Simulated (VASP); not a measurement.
Wanted: the native input for a VASP 6.6.1 run.

- Task: G0W0 quasiparticle levels
- Functional: PBE
- Potentials or basis: VASP PAW PBE potentials, release 64 (Tl_d_GW, Cl_GW)
- Cutoff: 500 eV
- k mesh: 4 × 4 × 4
- Occupations: gaussian, width 0.01 eV
- Spin: no spin polarisation
- Dipole correction: no
- GW scheme: G0W0
- GW iterations: 1
- Cutoff of the response function: 150
- Frequency points: 96
- Empty bands: 75
- Further INCAR settings: ALGO = EVGW0; EDIFF = 1e-08; NBANDS = 86

Crystal: TlCl.

```xyz
2
Lattice="3.8388 0.0000 0.0000 0.0000 3.8388 0.0000 0.0000 0.0000 3.8388" Properties=species:S:1:pos:R:3 pbc="T T T"
Tl    0.0000    0.0000    0.0000
Cl    1.9194    1.9194    1.9194
```

The input as run:

POSCAR

```
TlCl
1.0
    3.8388256334      0.0000000000      0.0000000000
    0.0000000000      3.8388256334      0.0000000000
    0.0000000000      0.0000000000      3.8388256334
Tl Cl
1 1
Direct
    0.0000000000      0.0000000000      0.0000000000
    0.5000000000      0.5000000000      0.5000000000
```

INCAR.step1

```
SYSTEM = TlCl
PREC = Accurate ; ENCUT = 500
EDIFF = 1E-8 ; ISMEAR = 0
SIGMA = 0.01 ; LREAL = .FALSE.
LASPH = .TRUE. ; NELM = 100
ALGO = Normal ; LWAVE = .TRUE.
LCHARG = .FALSE. ; GGA = PE
```

INCAR.step2

```
SYSTEM = TlCl
PREC = Accurate ; ENCUT = 500
EDIFF = 1E-8 ; ISMEAR = 0
SIGMA = 0.01 ; LREAL = .FALSE.
LASPH = .TRUE. ; NELM = 1
ALGO = Exact ; LWAVE = .TRUE.
LCHARG = .FALSE. ; GGA = PE
NBANDS = 86 ; LOPTICS = .TRUE.
ISTART = 1
```

INCAR.step3

```
SYSTEM = TlCl
PREC = Accurate ; ENCUT = 500
EDIFF = 1E-8 ; ISMEAR = 0
SIGMA = 0.01 ; LREAL = .FALSE.
LASPH = .TRUE. ; ALGO = EVGW0
LWAVE = .FALSE. ; LCHARG = .FALSE.
GGA = PE ; NELMGW = 1
NBANDS = 86 ; ENCUTGW = 150.0
NOMEGA = 96 ; PRECFOCK = Fast
ISTART = 1 ; NBANDSGW = 19
OMEGAMAX = 20
```

KPOINTS

```
regular mesh
0
G
  4 4 4
  0 0 0
```

Potentials or basis: VASP PAW PBE potentials, release 64 (Tl_d_GW, Cl_GW).

Command:

```bash
$ cat potpaw_PBE.64/Tl_d_GW/POTCAR potpaw_PBE.64/Cl_GW/POTCAR > POTCAR
$ cp INCAR.step1 INCAR
$ mpirun -np 1 vasp_std > vasp.out
$ cp INCAR.step2 INCAR
$ mpirun -np 1 vasp_std > vasp.out
$ cp INCAR.step3 INCAR
$ mpirun -np 1 vasp_std > vasp.out
```

It gave:

| Item | Value |
| --- | --- |
| Quasiparticle gap | 3.13 eV |
| Least direct quasiparticle gap | 3.13 eV |
| Band gap of the starting levels on the mesh | 2.09 eV |
| Least direct gap of the starting levels on the mesh | 2.09 eV |

Caveat: the k points lie up to 0.41 Å⁻¹ apart; bands, screening cutoff and mesh are small and nothing is extrapolated, so the quasiparticle values aren't converged; spin-orbit coupling is left out, which moves the levels of the heavy elements.

Wall time 4.8 min on 1 thread of Intel(R) Xeon(R) Platinum 8259CL CPU @ 2.50GHz (Skylake/Cascade Lake), on a shared host, peak memory 0.69 GiB.
